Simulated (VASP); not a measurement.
# C in VASP: single point with PBEsol+D4

Aim: the single point of C with PBEsol+D4.

Program: VASP 6.6.1. These are calculated values, not measurements. Logs are shortened: lines on timing, memory, paths and dates and some standing lists are left out, and cuts for length are marked.

### Step 1. The cell of the first run

The cell holds a slab with vacuum, 2 atoms: a = 2.445 Å, b = 2.445 Å, c = 20.845 Å, α = 90.00°, β = 90.00°, γ = 120.00°.

### Step 2. Single point, PBEsol+D4

Contents of INCAR:

```
  ALGO = Normal
  DIPOL = 0.5 0.5 0.620
  EDIFF = 1E-6
  ENCUT = 520
  GGA = PS
  GGA_COMPAT = False
  IDIPOL = 3
  ISIF = 2
  ISMEAR = 0
  IVDW = 13
  LASPH = True
  LCHARG = False
  LDIPOL = True
  LREAL = False
  LWAVE = False
  NBANDS = 11
  NELM = 120
  NELMDL = -8
  PREC = Accurate
  SIGMA = 0.04
```

Contents of KPOINTS:

```
k-points
0
Gamma
  15 15 1
```

Contents of POSCAR:

```
C
1.0
    2.4447925236      0.0000000000      0.0000000000
   -1.2223962618      2.1172524324      0.0000000000
    0.0000000000      0.0000000000     20.8454578469
C
2
Direct
    1.0000000000      0.0000000000      0.6199845019
    0.3333333333      0.6666666667      0.6209901702
```

Potentials or basis: VASP PAW PBE potentials, release 64 (C).

The run is started by

```
cat potpaw_PBE.64/C/POTCAR > POTCAR
mpirun -np 1 vasp_std > vasp.out
```

OUTCAR:

```text
EDIFF = 1E-6
   ENCUT = 520
   GGA = PS
   ISIF = 2
   ISMEAR = 0
   IVDW = 13
   LASPH = True
   LREAL = False
   NELM = 120
   NELMDL = -8
   PREC = Accurate

 ion  position               nearest neighbor table
   1  0.000  0.000  0.620-   2 1.41   2 1.41   2 1.41
   2  0.333  0.667  0.621-   1 1.41   1 1.41   1 1.41

  LATTYP: Found a hexagonal cell.
 ALAT       =     2.4447925236
 C/A-ratio  =     8.5264731652

  Lattice vectors:

 A1 = (   2.4447925236,   0.0000000000,   0.0000000000)
 A2 = (  -1.2223962618,   2.1172524324,   0.0000000000)
 A3 = (   0.0000000000,   0.0000000000,  20.8454578469)

Analysis of symmetry for initial positions (statically):
=====================================================================
 Subroutine PRICEL returns:
 Original cell was already a primitive cell.

 Routine SETGRP: Setting up the symmetry group for a
 hexagonal supercell.

 Subroutine GETGRP returns: Found 12 space group operations
 (whereof  6 operations were pure point group operations)
 out of a pool of 24 trial point group operations.

The static configuration has the point symmetry C_3v.
 The point group associated with its full space group is D_3d.

Analysis of symmetry for dynamics (positions and initial velocities):
=====================================================================
 Subroutine PRICEL returns:
 Original cell was already a primitive cell.

 Routine SETGRP: Setting up the symmetry group for a
 hexagonal supercell.

 Subroutine GETGRP returns: Found 12 space group operations
 (whereof  6 operations were pure point group operations)
 out of a pool of 24 trial point group operations.

The dynamic configuration has the point symmetry C_3v.
 The point group associated with its full space group is D_3d.

 Subroutine INISYM returns: Found 12 space group operations
 (whereof  6 operations are pure point group operations),
 and found     1 'primitive' translations

----------------------------------------------------------------------------------------

                                     Primitive cell

  volume of cell :     107.9012

  direct lattice vectors                    reciprocal lattice vectors
     2.444792524  0.000000000  0.000000000     0.409032664  0.236155119  0.000000000
    -1.222396262  2.117252432  0.000000000     0.000000000  0.472310238  0.000000000
     0.000000000  0.000000000 20.845457847     0.000000000  0.000000000  0.047972081

  length of vectors
     2.444792524  2.444792524 20.845457847     0.472310238  0.472310238  0.047972081

  position of ions in fractional coordinates (direct lattice)
     0.000000000  0.000000000  0.619984502
     0.333333333  0.666666667  0.620990170

  ion indices of the primitive-cell ions
   primitive index   ion index
                 1           1
                 2           2

----------------------------------------------------------------------------------------

 KPOINTS: k-points

Automatic generation of k-mesh.
 Grid dimensions read from file:
 generate k-points for:   15   15    1

 Generating k-lattice:

  Cartesian coordinates                     Fractional coordinates (reciprocal lattice)
     0.027268844  0.015743675  0.000000000     0.066666667  0.000000000  0.000000000
     0.000000000  0.031487349  0.000000000     0.000000000  0.066666667  0.000000000
     0.000000000  0.000000000  0.047972081     0.000000000  0.000000000  1.000000000

  Length of vectors
     0.031487349  0.031487349  0.047972081

  Shift w.r.t. Gamma in fractional coordinates (k-lattice)
     0.000000000  0.000000000  0.000000000

 Subroutine IBZKPT returns following result:
 ===========================================

 Found     27 irreducible k-points:

 Following reciprocal coordinates:
            Coordinates               Weight
  0.000000  0.000000  0.000000      1.000000
  0.066667 -0.000000  0.000000      6.000000
  0.133333  0.000000  0.000000      6.000000
  0.200000  0.000000  0.000000      6.000000
  0.266667  0.000000  0.000000      6.000000
  0.333333 -0.000000  0.000000      6.000000
[... 16 lines left out ...]
  0.333333  0.200000  0.000000     12.000000
  0.400000  0.200000  0.000000      6.000000
 [... further k-points ...]
   k-points           NKPTS =     27   k-points in BZ     NKDIM =     27   number of bands    NBANDS=     11
   number of dos      NEDOS =    301   number of ions     NIONS =      2
   total plane-waves  NPLWV =  51840
   dimension x,y,z NGX =    18 NGY =   18 NGZ =  160
   dimension x,y,z NGXF=    36 NGYF=   36 NGZF=  320
   ions per type =               2
   NGX,Y,Z   is equivalent  to a cutoff of  12.24, 12.24, 12.76 a.u.
   NGXF,Y,Z  is equivalent  to a cutoff of  24.48, 24.48, 25.52 a.u.
 SYSTEM =  unknown system
   PREC   = accura    normal or accurate (medium, high low for compatibility)
   ISTART =      0    job   : 0-new  1-cont  2-samecut
   ICHARG =      2    charge: 1-file 2-atom 10-const
   ISPIN  =      1    spin polarized calculation?
   LNONCOLLINEAR =      F non collinear calculations
   LSORBIT =      F    spin-orbit coupling
   LASPH  =      T    aspherical Exc in radial PAW
   ENCUT  =  520.0 eV  38.22 Ry    6.18 a.u.   4.55  4.55 38.76*2*pi/ulx,y,z
   NELM   =    120;   NELMIN=  2; NELMDL= -8     # of ELM steps
   EDIFF  = 0.1E-05   stopping-criterion for ELM
   LREAL  =      F    real-space projection
   EDIFFG = 0.1E-04   stopping-criterion for IOM
   NSW    =      0    number of steps for IOM
   IBRION =     -1    ionic relax: 0-MD 1-quasi-New 2-CG
   NFREE  =      0    steps in history (QN), initial steepest desc. (CG)
   ISIF   =      2    stress and relaxation
   ISYM   =      2    0-nonsym 1-usesym 2-fastsym
   POTIM  = 0.5000    time-step for ionic-motion
   TEBEG  =    0.0;   TEEND  =   0.0 temperature during run
   PSTRESS=    0.0 pullay stress
   NELECT =       8.0000    total number of electrons
   NUPDOWN=      -1.0000    fix difference up-down
   EMIN   =  10.00;   EMAX   =-10.00  energy-range for DOS
   EFERMI =   0.00;   METHOD = LEGACY
   ISMEAR =     0;   SIGMA  =   0.04  broadening in eV -4-tet -1-fermi 0-gaus
   EFERMI_NEDOS =   21; number of points for ismear=-14 and -15
   IALGO  =     38    algorithm
   IMIX   =      4    mixing-type and parameters
     AMIX     =   0.40;   BMIX     =  1.00
     AMIX_MAG =   1.60;   BMIX_MAG =  1.00
  volume/ion in A,a.u.               =      53.95       364.08
  Fermi-wavevector in a.u.,A,eV,Ry     =   0.687748  1.299656  6.435523  0.472998
  Thomas-Fermi vector in A             =   1.768352
   LORBIT       =      0    0 simple, 1 ext, 2 COOP (PROOUT), +10 PAW based schemes
   GGA     = PS    functional components
   LHFCALC =     F    Hartree Fock is set to
   AEXX    =    0.0000 exact exchange contribution
   IVDW    =    13    specifies the selected vdW correction
   LEPSILON=     F    determine dielectric tensor
   LRPA    =     F    only Hartree local field effects (RPA)
 non-spin polarized calculation
 Gauss-broadening in eV      SIGMA  =   0.04
  energy-cutoff  :      520.00
  volume of cell :      107.90
 maximum number of plane-waves:      2951
   NGX =  9   NGY =  9   NGZ = 77

 dipolmoment           0.000000      0.000000      0.000005 electrons x Angstroem

 number of electron       7.9999998 magnetization

 dipolmoment           0.000000      0.000000     -0.000006 electrons x Angstroem

 Free energy of the ion-electron system (eV)
  ---------------------------------------------------
  ext. energy  EPLUGINS =         0.00000000
  ---------------------------------------------------
  free energy    TOTEN  =       -19.27087712 eV

  energy without entropy =      -19.27047592  energy(sigma->0) =      -19.27067652

 E-fermi :  -2.7989     XC(G=0):  -2.1116

 val. band max:       -2.7988946945   @ k =   0.3333   0.3333   0.0000
 cond. band min:      -2.7988934791   @ k =   0.3333   0.3333   0.0000
 fundamental gap:      0.0000012154
 Fermi energy:        -2.7988940869

 k-point     1 :       0.0000    0.0000    0.0000
  band No.  band energies     occupation
      1     -22.4892      2.00000
      2     -10.6218      2.00000
      3      -5.7889      2.00000
      4      -5.7889      2.00000
      5       0.5283      0.00000
      6       1.3376      0.00000
      7       1.4882      0.00000
      8       2.4272      0.00000
      9       2.8194      0.00000
     10       4.3541      0.00000
     11       4.8987      0.00000

 k-point     2 :       0.0667   -0.0000    0.0000
  band No.  band energies     occupation
      1     -22.3825      2.00000
      2     -10.4934      2.00000
      3      -6.2173      2.00000
      4      -6.0191      2.00000
      5       0.6728      0.00000
      6       1.4847      0.00000
      7       1.6369      0.00000
      8       2.5747      0.00000
      9       2.9662      0.00000
     10       4.5002      0.00000
     11       5.0399      0.00000

 k-point     3 :       0.1333    0.0000    0.0000
  band No.  band energies     occupation
      1     -22.0631      2.00000
      2     -10.1102      2.00000
      3      -7.3575      2.00000
      4      -6.6011      2.00000
      5       1.1064      0.00000
      6       1.9256      0.00000
      7       2.0833      0.00000
      8       3.0170      0.00000
      9       3.4069      0.00000
     10       4.9377      0.00000
     11       5.4446      0.00000
[... 267 lines left out ...]
 k-point    23 :       0.3333    0.2000    0.0000
  band No.  band energies     occupation
      1     -17.4715      2.00000
      2     -14.5050      2.00000
      3     -11.6153      2.00000
      4      -5.0056      2.00000
      5      -0.7279      0.00000
      6       7.5256      0.00000
      7       8.0338      0.00000
      8       8.3590      0.00000
      9       8.7783      0.00000
     10       9.2797      0.00000
     11      10.0087      0.00000

 k-point    24 :       0.4000    0.2000    0.0000
  band No.  band energies     occupation
      1     -16.4844      2.00000
      2     -15.6064      2.00000
      3     -11.7471      2.00000
      4      -4.3341      2.00000
      5      -1.4909      0.00000
      6       8.2866      0.00000
      7       8.5499      0.00000
      8       9.3063      0.00000
      9       9.5095      0.00000
     10      10.5869      0.00000
     11      10.8493      0.00000

 [... further k-points ...]

------------------------ aborting loop because EDIFF is reached ----------------------------------------

 vacuum level on the upper side and lower side of the slab       (xc-potential included)        -0.276        -0.277

  DFT-D4 for vdW energy calculation

  Edisp (eV):   -0.09880

  FORCE on cell =-STRESS in cart. coord.  units (eV):
  Direction    XX          YY          ZZ          XY          YZ          ZX
  --------------------------------------------------------------------------------------
  -------------------------------------------------------------------------------------
  Total       0.81681     0.81681    -0.01819     0.00000     0.00000    -0.00000
  in kB      12.12839    12.12839    -0.27014     0.00000     0.00000    -0.00000
  external pressure =        8.00 kB  Pullay stress =        0.00 kB

 VOLUME and BASIS-vectors are now :
 -----------------------------------------------------------------------------
  energy-cutoff  :      520.00
  volume of cell :      107.90
      direct lattice vectors                 reciprocal lattice vectors
     2.444792524  0.000000000  0.000000000     0.409032664  0.236155119  0.000000000
    -1.222396262  2.117252432  0.000000000     0.000000000  0.472310238  0.000000000
     0.000000000  0.000000000 20.845457847     0.000000000  0.000000000  0.047972081

 POSITION                                       TOTAL-FORCE (eV/Angst)
 -----------------------------------------------------------------------------------
      0.00000      0.00000     12.92386         0.000000      0.000000      0.353510
     -0.00000      1.41150     12.94482        -0.000000      0.000000     -0.353510
 -----------------------------------------------------------------------------------
    total drift:                                0.000000     -0.000000     -0.000083

  FREE ENERGIE OF THE ION-ELECTRON SYSTEM (eV)
  ---------------------------------------------------
  free  energy   TOTEN  =       -19.3696764795 eV

  energy  without entropy=      -19.3692752780  energy(sigma->0) =      -19.36947588

 vacuum level on the upper side and lower side of the slab         1.215         1.215
```

It took 63 s on 1 thread of Intel Xeon (Emerald Rapids), shared host; peak memory 0.21 GiB.

What came out:

* Free energy: -19.3697 eV
* Largest force: 0.354 eV/Å
* Band gap on the k mesh: zero (filled and empty bands touch)
* Dispersion energy per atom: -0.049 eV

Forces in eV/Å, atoms in the order of the input:
```
C    0.000  0.000  0.354
C    0.000  0.000 -0.354
```

Caveat: the PAW data sets were made with another functional, which shifts forces and pressure a little.
